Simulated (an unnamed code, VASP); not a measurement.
Ge: VASP beside the unnamed code

Contents of INCAR:

```
SYSTEM = Ge
PREC     = Accurate       ! precision mode
ENCUT    = 520            ! plane-wave cutoff, eV
EDIFF    = 1E-7           ! SCF threshold, eV
ISMEAR   = 0              ! smearing method
SIGMA    = 0.15           ! smearing width, eV
LREAL    = .False.        ! projectors in reciprocal space
LASPH    = .True.         ! aspherical terms in the spheres
NELM     = 100            ! most SCF steps
ALGO     = Fast           ! electronic algorithm
ISIF     = 2              ! what is computed and relaxed
LWAVE    = .False.        ! write WAVECAR
LCHARG   = .True.         ! write CHGCAR
GGA      = CA             ! functional
LVHAR    = .True.       
NBANDS   = 66             ! bands
KPAR     = 4
```

The input KPOINTS:

```
Automatic mesh
0
Gamma
  9 9 9
  0 0 0
```

The input POSCAR:

```
Ge
1.0
    5.0753000000      2.9302258212      2.0754666667
   -5.0753000000      2.9302258212      2.0754666667
    0.0000000000     -5.8604516424      2.0754666667
Ge
8
Direct
    0.7160372198      0.7160372198      0.7160372198
    0.2839627802      0.2839627802      0.2839627802
    0.0289443365      0.7253625346      0.5322921793
    0.5322921793      0.0289443365      0.7253625346
    0.7253625346      0.5322921793      0.0289443365
    0.9710556635      0.2746374654      0.4677078207
    0.4677078207      0.9710556635      0.2746374654
    0.2746374654      0.4677078207      0.9710556635
```

Input for the unnamed code:

```yaml
crystal:
  lattice:
    - [5.0753, 2.9302258212, 2.0754666667]
    - [-5.0753, 2.9302258212, 2.0754666667]
    - [0.0, -5.8604516424, 2.0754666667]
  atoms:
    - { symbol: Ge, position: [0.7160372198, 0.7160372198, 0.7160372198] }
    - { symbol: Ge, position: [0.2839627802, 0.2839627802, 0.2839627802] }
    - { symbol: Ge, position: [0.0289443365, 0.7253625346, 0.5322921793] }
    - { symbol: Ge, position: [0.5322921793, 0.0289443365, 0.7253625346] }
    - { symbol: Ge, position: [0.7253625346, 0.5322921793, 0.0289443365] }
    - { symbol: Ge, position: [0.9710556635, 0.2746374654, 0.4677078207] }
    - { symbol: Ge, position: [0.4677078207, 0.9710556635, 0.2746374654] }
    - { symbol: Ge, position: [0.2746374654, 0.4677078207, 0.9710556635] }
basis:
  ecutwfc: 420
kpoints:
  mp_grid: { grid: [9, 9, 9] }
hamiltonian:
  xc: lda
  pseudopotentials: { kind: paw, paw: { folder: soft_1 } }
scf:
  occupations: { method: gaussian, width: 0.15 }
output:
  forces: true
  stress: true
  eigenvalues: true
```

Alike in both runs: task single point; functional LDA; k mesh 9 × 9 × 9; occupations gaussian, width 0.15 eV; no spin polarisation.

```csv
,VASP,unnamed code
version,VASP 6.6.1,unnamed code
potentials or method,"VASP PAW LDA potentials, release 64 (Ge_d)","scalar-relativistic, plane waves, PAW"
plane-wave cutoff (eV),520,420
valence electrons in the cell,112,112
```

```tsv
	VASP	unnamed code	unnamed code less VASP
gap on the k mesh at the Fermi level (eV)	none	none	-
pressure (GPa)	-7.9	-7.9	-0.01
traceless stress, the component that is largest in VASP (GPa)	-1.74	-1.72	+0.021
rms of the force components (eV/Å)	0.204	0.205	+0.0008
```

The unnamed code warns that its potentials were made for another functional, while VASP's fit it. LDA's correlation is that of Perdew and Zunger in VASP and of Perdew and Wang (1992) in the unnamed code. Atom by atom the forces differ by 0.001 eV/Å (rms over components). A gap of «none» marks a metal or a gap that the smearing closes.

Cost of the runs:

- unnamed code: 7.3 s of wall time on 4 threads of an AMD EPYC 9R45 (Zen 5), started by `dft run input.yaml --threads 4 --pin off --max-ram 8192MiB --backend cpu --events-out ev --progress --plain --runs-dir out`.

Each time is that of a single run on a host shared with other jobs, which can slow it. A run may also have computed things that aren't shown. The unnamed code was a development build. These times show the scale of the cost.
